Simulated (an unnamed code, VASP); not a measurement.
## BN: VASP beside the unnamed code

```
CELL_PARAMETERS angstrom
2.30596 0.00000 0.00000
-1.15298 2.15498 0.00000
0.00000 0.00000 7.20975
ATOMIC_POSITIONS crystal
B 0.32454 0.64907 0.25000
B 0.67546 0.35093 0.75000
N 0.34896 0.69792 0.75000
N 0.65104 0.30208 0.25000
```

Change from the starting cell: normal strain along x -0.0733, normal strain along z +0.1100.

Alike in both runs: functional LDA; k mesh 12 × 12 × 4; occupations gaussian, width 0.05 eV; no spin polarisation.

The unnamed code relaxed the structure, and its values are those at the end. VASP's run is a single point on that final structure, the one shown.

```csv
,VASP,unnamed code
version,VASP 6.6.1,unnamed code
potentials or method,"VASP PAW LDA potentials, release 64 (B, N), cutoff 520 eV","scalar-relativistic, plane waves, PAW"
valence electrons in the cell,16,16
```

The unnamed code gave:

* gap on the k mesh at the Fermi level (eV): 4.01
* least direct gap on the mesh (eV): 4.76
* pressure (GPa): 30.1
* rms of the force components (eV/Å): 0.001

Task: Which values does VASP return?

Result: gap on the k mesh at the Fermi level (eV): 3.99; least direct gap on the mesh (eV): 4.75; pressure (GPa): 30.7; rms of the force components (eV/Å): 0.005.

LDA's correlation is that of Perdew and Zunger in VASP and of Perdew and Wang (1992) in the unnamed code. Both programs put the cell under a high pressure, so it lies far from rest at this level. The unnamed code's warnings: stress scf threshold loose.

Time and hardware:

|  | VASP | unnamed code |
| --- | --- | --- |
| wall time | not given | 10 s |
| run on | 1 core | 1 thread |
| processor | Intel Xeon Platinum 8559C (Emerald Rapids) | Intel Xeon 6975P-C (Granite Rapids) |
| launch command | `mpirun -np 1 vasp_std > vasp.out` | `dft run input.yaml --threads 1 --pin off --max-ram 2048MiB --backend cpu --events-out ev --progress --plain --runs-dir out` |

Each time is that of a single run on a shared host, so it is rough. The unnamed code's time covers its whole relaxation, of 5 steps. The unnamed code was a development build. These times show the scale of the cost.
